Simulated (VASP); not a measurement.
# TiCo (Pm-3m) in VASP: further runs

TiCo is run at these levels: PBEsol, r2SCAN; tasks: relaxation of cell and atoms, single point.

Program: VASP 6.6.1. These are calculated values, not measurements. Logs are shortened: lines on timing, memory, paths and dates and some standing lists are left out, and cuts for length are marked.

**1. The cell of the first run**

Symmetry: Pm-3m, No. 221, cubic system. The conventional cell has a = 2.986 Å, b = 2.986 Å, c = 2.986 Å, α = 90.00°, β = 90.00°, γ = 90.00°. Co (site symmetry m-3m) has 8 Ti at 2.59 Å and 6 Co at 2.99 Å within 3.4 Å. Ti (site symmetry m-3m) has 8 Co at 2.59 Å and 6 Ti at 2.99 Å within 3.4 Å.

**2. Relaxation of cell and atoms, PBEsol, collinear spin, ferromagnetic start, target pressure 30 GPa, at which the enthalpy is minimised**

Contents of INCAR:

```
PREC = Accurate
ENCUT = 600
EDIFF = 1E-6
ISMEAR = -1
SIGMA = 0.05
LREAL = F
LASPH = T
NELM = 150
ALGO = Fast
ISIF = 3
LWAVE = F
LCHARG = F
ISPIN = 2
MAGMOM = 2 1
LORBIT = 11
LMAXMIX = 4
GGA = PS
IBRION = 2
NSW = 60
EDIFFG = -0.01
PSTRESS = 300.0
```

Contents of KPOINTS:

```
regular mesh
0
Gamma
  9 9 9
```

Contents of POSCAR:

```
TiCo
1.0
    2.9861109900      0.0000000000      0.0000000000
    0.0000000000      2.9861109900      0.0000000000
    0.0000000000      0.0000000000      2.9861109900
Co Ti
1 1
Direct
    0.5000000000      0.5000000000      0.5000000000
    0.0000000000      0.0000000000      0.0000000000
```

Potentials or basis: VASP PAW PBE potentials, release 64 (Co, Ti_sv).

Command:

```bash
cat potpaw_PBE.64/Co/POTCAR potpaw_PBE.64/Ti_sv/POTCAR > POTCAR
mpirun -np 1 vasp_std > vasp.out
```

OUTCAR:

```text
PREC = Accurate
   ENCUT = 600
   EDIFF = 1E-6
   ISMEAR = -1
   LREAL = F
   LASPH = T
   NELM = 150
   ISIF = 3
   ISPIN = 2
   LORBIT = 11
   GGA = PS
   IBRION = 2
   NSW = 60
   EDIFFG = -0.01
   PSTRESS = 300.0

 ion  position               nearest neighbor table
   1  0.500  0.500  0.500-   2 2.59   2 2.59   2 2.59   2 2.59   2 2.59   2 2.59   2 2.59   2 2.59

   2  0.000  0.000  0.000-   1 2.59   1 2.59   1 2.59   1 2.59   1 2.59   1 2.59   1 2.59   1 2.59

  LATTYP: Found a simple cubic cell.
 ALAT       =     2.9861109900

  Lattice vectors:

 A1 = (   2.9861109900,   0.0000000000,   0.0000000000)
 A2 = (   0.0000000000,   2.9861109900,   0.0000000000)
 A3 = (   0.0000000000,   0.0000000000,   2.9861109900)

Analysis of symmetry for initial positions (statically):
=====================================================================
 Subroutine PRICEL returns:
 Original cell was already a primitive cell.

 Routine SETGRP: Setting up the symmetry group for a
 simple cubic supercell.

 Subroutine GETGRP returns: Found 48 space group operations
 (whereof 48 operations were pure point group operations)
 out of a pool of 48 trial point group operations.

The static configuration has the point symmetry O_h .

Analysis of symmetry for dynamics (positions and initial velocities):
=====================================================================
 Subroutine PRICEL returns:
 Original cell was already a primitive cell.

 Routine SETGRP: Setting up the symmetry group for a
 simple cubic supercell.

 Subroutine GETGRP returns: Found 48 space group operations
 (whereof 48 operations were pure point group operations)
 out of a pool of 48 trial point group operations.

The dynamic configuration has the point symmetry O_h .

Analysis of structural, dynamic, and magnetic symmetry:
=====================================================================
 Subroutine PRICEL returns:
 Original cell was already a primitive cell.

 Routine SETGRP: Setting up the symmetry group for a
 simple cubic supercell.

 Subroutine GETGRP returns: Found 48 space group operations
 (whereof 48 operations were pure point group operations)
 out of a pool of 48 trial point group operations.

The overall configuration has the point symmetry O_h .

 Subroutine INISYM returns: Found 48 space group operations
 (whereof 48 operations are pure point group operations),
 and found     1 'primitive' translations
[... 142 lines left out ...]
  ---------------------------------------------------
  free energy    TOTEN  =       -16.87892210 eV

  energy without entropy =      -16.86028087  energy(sigma->0) =      -16.86960148

 E-fermi :   9.7929     XC(G=0): -12.7324

 val. band max:        9.7649678077   @ k =   0.4444   0.3333   0.2222
 cond. band min:       9.8158361489   @ k =   0.4444   0.4444   0.2222
 fundamental gap:      0.0508683412
 Fermi energy:         9.7928625624

 spin component 1

 k-point     1 :       0.0000    0.0000    0.0000
  band No.  band energies     occupation
      1     -47.1519      1.00000
      2     -23.3438      1.00000
      3     -23.3438      1.00000
      4     -23.3438      1.00000
      5       2.0692      1.00000
      6       5.7070      1.00000
[... 946 lines left out ...]
 number of electron      20.9999997 magnetization       0.0003055

 number of electron      20.9999997 magnetization      -0.0941035

------------------------ aborting loop EDIFF was not reached (unconverged)  ----------------------------

  FORCE on cell =-STRESS in cart. coord.  units (eV):
  Direction    XX          YY          ZZ          XY          YZ          ZX
  --------------------------------------------------------------------------------------
  -------------------------------------------------------------------------------------
  Total       21.7466322     21.7466322     21.7466322      0.0000000      0.0000000     -0.0000000
  in kB     2168.2727472   2168.2727472   2168.2727472      0.0000000      0.0000000     -0.0000000
  external PRESSURE =    1868.2727472 kB  Pullay stress =     300.0000000 kB
[... 27 lines left out ...]
 number of electron      20.9999992 magnetization       0.0000021

 number of electron      20.9999992 magnetization      -0.0000300

------------------------ aborting loop EDIFF was not reached (unconverged)  ----------------------------

  FORCE on cell =-STRESS in cart. coord.  units (eV):
  Direction    XX          YY          ZZ          XY          YZ          ZX
  --------------------------------------------------------------------------------------
  -------------------------------------------------------------------------------------
  Total        3.2521586      3.2521586      3.2521586      0.0000000      0.0000000      0.0000000
  in kB      227.9004108    227.9004108    227.9004108      0.0000000      0.0000000      0.0000000
  external PRESSURE =     -72.0995892 kB  Pullay stress =     300.0000000 kB
[... 21 lines left out ...]
  energy  without entropy=      -16.7144591754  energy(sigma->0) =      -16.72704249

  enthalpy is  TOTEN    =       -12.4585997847 eV   P V=        4.2810260162

[... ionic steps 4 to 8 ...]

--------------------------------------- Ionic step        9  -------------------------------------------

 number of electron      20.9999993 magnetization       0.0048482

------------------------ aborting loop because EDIFF is reached ----------------------------------------
[... 71 lines left out ...]
--------------------------------------- Ionic step       11  -------------------------------------------

 number of electron      20.9999993 magnetization      -0.0002951

 Free energy of the ion-electron system (eV)
  ---------------------------------------------------
  ext. energy  EPLUGINS =         0.00000000
  ---------------------------------------------------
  free energy    TOTEN  =       -16.65642979 eV

  energy without entropy =      -16.63189974  energy(sigma->0) =      -16.64416476

 E-fermi :  12.2369     XC(G=0): -13.7147

 val. band max:       12.2357473525   @ k =   0.4444   0.2222   0.2222
 cond. band min:      12.2381649970   @ k =   0.4444   0.3333   0.1111
 fundamental gap:      0.0024176445
 Fermi energy:        12.2368872615

 spin component 1

 k-point     1 :       0.0000    0.0000    0.0000
  band No.  band energies     occupation
      1     -44.4331      1.00000
      2     -20.5497      1.00000
      3     -20.5497      1.00000
      4     -20.5497      1.00000
      5       3.8465      1.00000
      6       7.4155      1.00000
[... 940 lines left out ...]
  energy  without entropy=      -16.6318997361  energy(sigma->0) =      -16.64416476

  enthalpy is  TOTEN    =       -12.4791266757 eV   P V=        4.1773031152

 reached required accuracy - stopping structural energy minimisation

 total charge

# of ion       s       p       d       tot
------------------------------------------
    1        0.597   0.565   7.472   8.634
    2        2.295   6.246   2.052  10.593
--------------------------------------------------
tot          2.892   6.811   9.524  19.227

 magnetization (x)

# of ion       s       p       d       tot
------------------------------------------
    1       -0.000  -0.000  -0.000  -0.000
    2       -0.000   0.000  -0.000  -0.000
--------------------------------------------------
tot         -0.000  -0.000  -0.000  -0.000
```

OSZICAR:

```text
N       E                     dE             d eps       ncg     rms          rms(c)
DAV:   1     0.156392404473E+03    0.15639E+03   -0.11727E+04  2248   0.188E+03
DAV:   2    -0.103978184184E+02   -0.16679E+03   -0.16314E+03  2368   0.385E+02
DAV:   3    -0.188870230649E+02   -0.84892E+01   -0.84230E+01  3232   0.947E+01
DAV:   4    -0.191031992928E+02   -0.21618E+00   -0.21583E+00  2752   0.125E+01
[... 541 lines left out ...]
DAV:   1    -0.166564295474E+02    0.97179E-04   -0.75376E-06  2616   0.355E-02    0.639E-03
RMM:   2    -0.166564323211E+02   -0.27737E-05   -0.44915E-06  1885   0.226E-02    0.170E-02
RMM:   3    -0.166564297118E+02    0.26092E-05   -0.26522E-06  1767   0.221E-02    0.382E-03
RMM:   4    -0.166564297909E+02   -0.79110E-07   -0.69775E-08  1070   0.389E-03
  11 F= -.12479127E+02 E0= -.12466862E+02  d E =-.454326E-06  mag=    -0.0004
```

CONTCAR:

```text
TiCo
   1.00000000000000
     2.8151082909259757    0.0000000000000000   -0.0000000000000000
    -0.0000000000000000    2.8151082909259757    0.0000000000000000
    -0.0000000000000000    0.0000000000000000    2.8151082909259757
  Co              Ti
     1     1
Direct
     0.5000000000000000    0.5000000000000000    0.5000000000000000
     0.0000000000000000    0.0000000000000000    1.0000000000000000

  0.00000000E+00  0.00000000E+00  0.00000000E+00
  0.00000000E+00  0.00000000E+00  0.00000000E+00
```

Wall time 13 min (1 thread of Intel Xeon Platinum 8259CL at 2.50GHz (Skylake/Cascade Lake), shared host); peak memory 0.19 GiB.

What came out:

- Free energy: -16.6564 eV
- Relaxed volume: 11.15 Å³/atom
- Relaxed cell: a = 2.815 Å, b = 2.815 Å, c = 2.815 Å, α = 90.00°, β = 90.00°, γ = 90.00°
- Space group after relaxing (to 0.1 Å): Pm-3m (No. 221)
- Energy change on relaxing (the run minimises the enthalpy): +111.2 meV/atom
- Ionic steps: 11
- Pressure after relaxing: 30.0 GPa
- Net moment: 0.00 μB per cell
- Valence electrons inside the program's atomic spheres: Co 8.63; Ti 10.59

The path:
| step | energy change (eV) | largest force (eV/Å) | pressure (GPa) | volume (Å³) |
| --- | --- | --- | --- | --- |
| 1 | 0.0000 | 0.0000 | -8.65 | 26.63 |
| 2 | 4.2618 | 0.0000 | 216.83 | 16.07 |
| 3 | 0.1393 | 0.0000 | 22.79 | 22.86 |
| 4 | 0.2064 | 0.0000 | 27.84 | 22.47 |
| 5 | 0.2225 | 0.0000 | 30.18 | 22.31 |
| 6 | 0.2159 | 0.0000 | 29.74 | 22.34 |
| 7 | 0.2198 | 0.0000 | 29.75 | 22.32 |
| 8 | 0.2214 | 0.0000 | 29.52 | 22.32 |
| 9 | 0.2222 | 0.0000 | 29.80 | 22.31 |
| 10 | 0.2224 | 0.0000 | 29.66 | 22.31 |
| 11 | 0.2225 | 0.0000 | 29.99 | 22.31 |

Final structure:
```xyz
2
Lattice="2.8151 0.0000 0.0000 0.0000 2.8151 0.0000 0.0000 0.0000 2.8151" Properties=species:S:1:pos:R:3 pbc="T T T"
Co    1.4076    1.4076    1.4076
Ti    0.0000    0.0000    2.8151
```

Caveat: the cell is relaxed towards a set pressure, so the run minimises the enthalpy, not the energy; the volume moved by over 15 % at a fixed basis, so the end points are rough; the moments typed at the start vanished in this run; the PAW data sets were made with another functional, which shifts forces and pressure a little.

**3. Single point, r2SCAN, collinear spin, ferromagnetic start**

This run uses another cell than the first one, of 13.85 Å³/atom.

Contents of POSCAR:

```
TiCo
1.0
    3.0254064304      0.0000000000      0.0000000000
    0.0000000000      3.0254064304      0.0000000000
    0.0000000000      0.0000000000      3.0254064304
Co Ti
1 1
Direct
    0.5000000000      0.5000000000      0.5000000000
    0.0000000000      0.0000000000      0.0000000000
```

Contents of INCAR.step1:

```
ALGO = Normal
EDIFF = 1E-5
ENCUT = 760
GGA = PE
GGA_COMPAT = F
ISMEAR = -1
ISPIN = 2
LASPH = T
LCHARG = F
LMAXMIX = 4
LREAL = F
LWAVE = T
MAGMOM = 2 1
NBANDS = 26
NELM = 200
PREC = Accurate
SIGMA = 0.05
```

Contents of INCAR.step2:

```
ALGO = Normal
EDIFF = 1E-6
ENCUT = 760
GGA_COMPAT = F
ISIF = 2
ISMEAR = -1
ISPIN = 2
ISTART = 1
LASPH = T
LCHARG = T
LELF = T
LMAXMIX = 4
LMIXTAU = T
LORBIT = 11
LREAL = F
LVHAR = T
LWAVE = F
MAGMOM = 2 1
METAGGA = R2SCAN
NBANDS = 26
NELM = 200
PREC = Accurate
SIGMA = 0.05
```

Contents of KPOINTS:

```
k-points
0
Gamma
  9 9 9
```

Potentials or basis: VASP PAW PBE potentials, release 64 (Co_sv, Ti_sv).

Command:

```bash
cat potpaw_PBE.64/Co_sv/POTCAR potpaw_PBE.64/Ti_sv/POTCAR > POTCAR
cp INCAR.step1 INCAR
mpirun -np 1 vasp_std > vasp.out
cp INCAR.step2 INCAR
mpirun -np 1 vasp_std > vasp.out
```

It took 7.2 min on 1 thread of Intel Xeon Platinum 8259CL at 2.50GHz (Skylake/Cascade Lake), shared host; peak memory 0.23 GiB.

Results (log left out):

```
Free energy                                           : -27.0784 eV
Pressure                                              : -4.6 GPa
Net moment                                            : 0.87 μB per cell
Site moments                                          : Co +1.47; Ti -0.36 μB
Valence electrons inside the program's atomic spheres : Co 15.07; Ti 10.20
```

Levels at points of the mesh, in eV from the Fermi level:
Spin up:
| k point | band 12 | band 13 | band 14 | band 15 | band 16 | band 17 | band 18 | band 19 |
| --- | --- | --- | --- | --- | --- | --- | --- | --- |
| (0.00, 0.00, 0.00) | -2.34 | -2.34 | -2.34 | 0.60 | 0.60 | 2.82 | 2.82 | 2.82 |
Spin down:
| k point | band 10 | band 11 | band 12 | band 13 | band 14 | band 15 | band 16 | band 17 | band 18 | band 19 |
| --- | --- | --- | --- | --- | --- | --- | --- | --- | --- | --- |
| (0.00, 0.00, 0.00) | -3.21 | -3.21 | -1.33 | -1.33 | -1.33 | 1.62 | 1.62 | 2.74 | 2.74 | 2.74 |

Caveat: the cell stands under tension; the PAW data sets were made with another functional, which shifts forces and pressure a little.
